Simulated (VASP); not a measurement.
A run of VASP 6.6.1:

The input INCAR:

```
  PREC = Accurate
  ENCUT = 750
  EDIFF = 1E-6
  ISMEAR = 0
  SIGMA = 0.05
  LREAL = False
  LASPH = True
  NELM = 120
  ALGO = Normal
  ISIF = 2
  LWAVE = False
  LCHARG = False
  NBANDS = 45
  GGA_COMPAT = False
```

Contents of KPOINTS:

```
Automatic mesh
0
Gamma
  6 6 6
```

Contents of POSCAR:

```
LiNbO3
1.0
    2.5180757327      1.4538117022      4.3223609311
   -2.5180757327      1.4538117022      4.3223609311
    0.0000000000     -2.9076234043      4.3223609311
Li Nb O
2 2 6
Direct
    0.2820532489      0.2820532489      0.2820532489
    0.7820532489      0.7820532489      0.7820532489
    0.9985425380      0.9985425380      0.9985425380
    0.4985425380      0.4985425380      0.4985425380
    0.1062571809      0.3667678423      0.7180491900
    0.7180491900      0.1062571809      0.3667678423
    0.3667678423      0.7180491900      0.1062571809
    0.2180491900      0.8667678423      0.6062571809
    0.8667678423      0.6062571809      0.2180491900
    0.6062571809      0.2180491900      0.8667678423
```

Potentials or basis: VASP PAW LDA potentials, release 64 (Li_sv, Nb_sv, O).

The run is started by

```sh
$ cat potpaw_LDA.64/Li_sv/POTCAR potpaw_LDA.64/Nb_sv/POTCAR potpaw_LDA.64/O/POTCAR > POTCAR
$ mpirun -np 1 vasp_std > vasp.out
```

Hardware: 1 thread of Oxide Virtual Turin-like Processor (shared host).

Estimate the wall time of this run.

Run time: 5.9 min on 1 thread of Oxide Virtual Turin-like Processor (shared host), peak memory 0.34 GiB. Counts: scf iterations 14, k points 32.
